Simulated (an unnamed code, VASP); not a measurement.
# One calculation of ZrZnN, two programs

The input INCAR:

```
ALGO     = Normal         # electronic algorithm
EDIFF    = 1E-6           # SCF threshold, eV
EDIFFG   = -0.04          # ionic threshold
ENCUT    = 600            # plane-wave cutoff, eV
GGA      = PE             # functional
IBRION   = 2              # ionic algorithm
ISIF     = 3              # what is computed and relaxed
ISMEAR   = 0              # smearing method
LASPH    = T              # aspherical terms in the spheres
LCHARG   = F              # write CHGCAR
LREAL    = F              # projectors in reciprocal space
LWAVE    = F              # write WAVECAR
NELM     = 80             # most SCF steps
NSW      = 90             # ionic steps
PREC     = Accurate       # precision mode
SIGMA    = 0.1            # smearing width, eV
```

The input KPOINTS:

```
k-points
0
Gamma
  6 6 4
```

Contents of POSCAR:

```
ZrZnN
1.0
    3.3853653500      0.0000000000      0.0000000000
   -1.6926826800      2.9318124000      0.0000000000
    0.0000000000      0.0000000000      4.3906478000
Zr Zn N
1 1 1
Direct
    0.3333333300      0.6666666700      0.5000000000
    0.3333333300      0.6666666700      0.0000000000
    0.0000000000      0.0000000000      0.5000000000
```

Input for the unnamed code:

```yaml
crystal:
  lattice:
    - [3.38536535, 0.0, 0.0]
    - [-1.69268268, 2.9318124, 0.0]
    - [0.0, 0.0, 4.3906478]
  atoms:
    - { symbol: Zr, position: [0.33333333, 0.66666667, 0.5] }
    - { symbol: Zn, position: [0.33333333, 0.66666667, 0.0] }
    - { symbol: "N", position: [0.0, 0.0, 0.5] }
basis:
  ecutwfc: 420
kpoints:
  mp_grid: { grid: [6, 6, 4] }
hamiltonian:
  xc: pbe
scf:
  occupations: { method: gaussian, width: 0.1 }
  lower_state_search: "off"
output:
  forces: true
  stress: true
  eigenvalues: true
relax:
  adjacent_minimum: "off"
  f_tol: 0.04
  max_steps: 70
  cell: { stress_tol: 0.4 }
```

Alike in both runs: task relaxation of cell and atoms; functional PBE; k mesh 6 × 6 × 4; occupations gaussian, width 0.1 eV; no spin polarisation.

|  | VASP | unnamed code |
| --- | --- | --- |
| version | VASP 6.6.1 | unnamed code |
| potentials or method | VASP PAW PBE potentials, release 64 (Zr_sv, Zn, N) | scalar-relativistic, plane waves, PAW |
| plane-wave cutoff (eV) | 600 | 420 |
| valence electrons in the cell | 29 | 29 |

```csv
,VASP,unnamed code,unnamed code less VASP
"gap on the k mesh at the Fermi level, each at its own relaxed structure (eV)",none,none,-
relaxed volume (Å³/atom),21.43,21.84,+0.414
relaxed length of the cell vector where the two differ most in proportion (Å),5.837,5.970,+0.1327
```

A gap of «none» marks a metal or a gap that the smearing closes.

Noted on VASP's run: the volume moved by over 15 %.

Time and hardware:

- unnamed code: 49 s of wall time on 1 thread of an Arm Neoverse V1, started by `dft run input.yaml --threads 1 --pin off --max-ram 2560MiB --backend cpu --events-out ev --progress --plain --runs-dir out`.

Each time is that of a single run on a host shared with other jobs, which can slow it. The unnamed code's time covers its whole relaxation, of 13 steps. The unnamed code was a development build. These times show the scale of the cost.
